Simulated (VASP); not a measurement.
Here is a VASP 6.6.1 calculation.

Contents of INCAR:

```
SYSTEM = Ti
PREC = Accurate
ENCUT = 550
EDIFF = 1E-6
ISMEAR = 0
SIGMA = 0.2
LREAL = .False.
LASPH = .True.
NELM = 300
ALGO = All
ISIF = 2
LWAVE = .False.
LCHARG = .False.
GGA = PE
NBANDS = 32
GGA_COMPAT = .False.
ISEARCH = 1
KPAR = 4
```

File KPOINTS:

```
regular mesh
0
Gamma
  8 6 6
  0 0 0
```

The input POSCAR:

```
Ti
1.0
   -1.4540753205      1.4540753205      2.0553093517
   -1.4540753205     -4.3622259615      2.0553093517
    4.3622259615      1.4540753205      2.0553093517
Ti
4
Direct
    1.0000000000      0.7500000000      0.2500000000
    0.5000000000      0.2500000000      0.2500000000
    0.0000000000      0.2500000000      0.7500000000
    0.5000000000      0.7500000000      0.7500000000
```

Potentials or basis: VASP PAW PBE potentials, release 64 (Ti_sv).

Command:

```bash
$ cat potpaw_PBE.64/Ti_sv/POTCAR > POTCAR
$ mpirun -np 4 vasp_std > vasp.out
```

Task: Predict the band gap on the k mesh.

Result: Zero (bands 24 and 25 overlap by 1.24 eV).

Task: What does it give for the pressure?

Result: -0.1 GPa.

Stress tensor (GPa, compression positive):
```
-0.08  0.10  0.07
 0.10 -0.08 -0.07
 0.07 -0.07 -0.17
```

The PBE single point behind this (4 atoms in its input) took 1.7 min on 4 MPI ranks of AMD EPYC 7R13 (Zen 3). The host was shared with other jobs.
